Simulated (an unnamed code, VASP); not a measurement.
# RuW2 in VASP and in the unnamed code

Contents of INCAR:

```
SYSTEM = RuW2
PREC = Accurate
ENCUT = 600
EDIFF = 1E-6
ISMEAR = 0
SIGMA = 0.1
LREAL = .FALSE.
LASPH = .TRUE.
NELM = 60
ALGO = Fast
ISIF = 3
LWAVE = .FALSE.
LCHARG = .FALSE.
GGA = PE
IBRION = 2
NSW = 100
EDIFFG = -0.01
```

The input KPOINTS:

```
Automatic mesh
0
G
  10 10 4
  0 0 0
```

File POSCAR:

```
RuW2
1.0
    3.1920399408      0.0000000000      0.0000000000
    0.0000000000      3.1920399408      0.0000000000
    0.0000000000      0.0000000000      9.2213668213
Ru W
2 4
Direct
    0.0000000000      0.5000000000      0.9006516272
    0.5000000000      0.0000000000      0.0993483728
    0.0000000000      0.5000000000      0.5818115919
    0.5000000000      0.0000000000      0.4181884081
    0.5000000000      0.0000000000      0.7653511989
    0.0000000000      0.5000000000      0.2346488011
```

Input for the unnamed code:

```yaml
crystal:
  lattice:
    - [3.1920399408, 0.0, 0.0]
    - [0.0, 3.1920399408, 0.0]
    - [0.0, 0.0, 9.2213668213]
  atoms:
    - { symbol: Ru, position: [0.0, 0.5, 0.9006516272] }
    - { symbol: Ru, position: [0.5, 0.0, 0.0993483728] }
    - { symbol: W, position: [0.0, 0.5, 0.5818115919] }
    - { symbol: W, position: [0.5, 0.0, 0.4181884081] }
    - { symbol: W, position: [0.5, 0.0, 0.7653511989] }
    - { symbol: W, position: [0.0, 0.5, 0.2346488011] }
basis:
  ecutwfc: 420
kpoints:
  mp_grid: { grid: [10, 10, 4] }
hamiltonian:
  xc: pbe
scf:
  occupations: { method: gaussian, width: 0.1 }
output:
  forces: true
  stress: true
  eigenvalues: true
relax:
  adjacent_minimum: "off"
  f_tol: 0.01
  max_steps: 80
  cell: { stress_tol: 0.05 }
```

Alike in both runs: task relaxation of cell and atoms; functional PBE; k mesh 10 × 10 × 4; occupations gaussian, width 0.1 eV; no spin polarisation.

|  | VASP | unnamed code |
| --- | --- | --- |
| version | VASP 6.6.1 | unnamed code |
| potentials or method | VASP PAW PBE potentials, release 64 (Ru_pv, W_sv) | scalar-relativistic, plane waves, PAW |
| plane-wave cutoff (eV) | 600 | 420 |
| valence electrons in the cell | 84 | 88 |

|  | VASP | unnamed code | unnamed code less VASP |
| --- | --- | --- | --- |
| gap on the k mesh at the Fermi level, each at its own relaxed structure (eV) | none | none | - |
| relaxed volume (Å³/atom) | 15.67 | 15.66 | -0.017 |
| relaxed length of the cell vector where the two differ most in proportion (Å) | 3.190 | 3.188 | -0.0020 |

A gap of «none» marks a metal or a gap that the smearing closes. VASP's potentials hold 84 valence electrons a cell and the unnamed code's 88, so a difference there can come from the potentials and not from the codes.

Spin-orbit coupling is off throughout.

Run times:

- unnamed code: 259 s of wall time on 1 thread of an Intel Xeon at 2.5 GHz (Skylake/Cascade Lake), started by `dft run input.yaml --threads 1 --pin off --max-ram 2560MiB --backend cpu --events-out ev --progress --plain --runs-dir out`.

Each run was timed once on a shared host, so it is rough. The unnamed code's time covers its whole relaxation, of 7 steps. The unnamed code was a development build. These times show the scale of the cost.
